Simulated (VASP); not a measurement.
## GaAg3: single point with LDA

The system is GaAg3.

```
CELL_PARAMETERS angstrom
4.08130 0.00000 0.00000
0.00000 4.08130 0.00000
0.00000 0.00000 4.08130
ATOMIC_POSITIONS crystal
Ga 0.00000 0.00000 0.00000
Ag 0.50000 0.00000 0.50000
Ag 0.00000 0.50000 0.50000
Ag 0.50000 0.50000 0.00000
```

```yaml
Program: VASP 6.6.1
Task: single point
Functional: LDA
Potentials_or_basis: VASP PAW LDA potentials, release 64 (Ga_d, Ag)
Cutoff: 500 eV
k_mesh: 6 × 6 × 6
Occupations: fermi-dirac, width 0.1 eV
Spin: no spin polarisation
```

| Quantity | Value |
| --- | --- |
| Pressure | -7.4 GPa |
| Band gap on the k mesh | zero (bands 23 and 24 overlap by 4.04 eV) |

Levels at points of the mesh, in eV from the Fermi level:
| k point | band 19 | band 20 | band 21 | band 22 | band 23 | band 24 | band 25 | band 26 | band 27 | band 28 |
| --- | --- | --- | --- | --- | --- | --- | --- | --- | --- | --- |
| (0.00, 0.00, 0.00) | -3.08 | -3.08 | -3.08 | -0.27 | -0.27 | -0.27 | 1.91 | 5.09 | 5.09 | 7.77 |
| (0.50, 0.00, 0.00) | -4.28 | -4.13 | -3.72 | -3.08 | 2.47 | 3.05 | 3.05 | 4.47 | 4.47 | 5.85 |
| (0.50, 0.50, 0.00) | -4.14 | -4.10 | -3.27 | -2.59 | -1.48 | -1.48 | 4.85 | 4.97 | 7.12 | 7.12 |
| (0.50, 0.50, 0.50) | -3.31 | -3.31 | -2.28 | -2.28 | -2.28 | -1.19 | -0.72 | 2.23 | 2.23 | 2.23 |

It took 28 s on 1 thread of Intel(R) Xeon(R) Processor (Emerald Rapids), on a shared host, peak memory 0.16 GiB.

Caveat: the cell stands under tension.
